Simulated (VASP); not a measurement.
The system is Au.

```
Au
1.0
     0.00000    2.03882    2.03882
     2.03882    0.00000    2.03882
     2.03882    2.03882    0.00000
Au
1
Direct
  0.00000 0.00000 0.00000
```

```yaml
Program: VASP 6.6.1
Task: relaxation of cell and atoms
Functional: LDA
Potentials_or_basis: VASP PAW LDA potentials, release 64 (Au)
Cutoff: 500 eV
k_mesh: 18 × 18 × 18
Occupations: fermi-dirac, width 0.05 eV
Spin: no spin polarisation
```

At the start: pressure -3.5 GPa; volume 16.95 Å³/atom.

Problem. Where does the relaxation end?

Solution. Over 3 steps the energy falls by 3.6 meV/atom and the volume is 16.63 Å³/atom (-1.9 %); space group Fm-3m (No. 225, to 0.1 Å) before and after.

The path:
```csv
step,energy change (eV),largest force (eV/Å),pressure (GPa),volume (Å³)
1,0.0000,0.0000,-3.48,16.95
2,0.0091,0.0000,7.41,16.06
3,-0.0036,0.0000,-0.04,16.63
```

Final structure:
```xyz
1
Lattice="0.0000 2.0260 2.0260 2.0260 0.0000 2.0260 2.0260 2.0260 0.0000" Properties=species:S:1:pos:R:3 pbc="T T T"
Au    0.0000    0.0000    0.0000
```

Cost: the LDA cell relaxation behind this took 45 s of wall time on one MPI rank of Intel Xeon 8481C. The command was `mpirun -np 1 vasp_std > vasp.out`. The host was shared, so the time is rough.
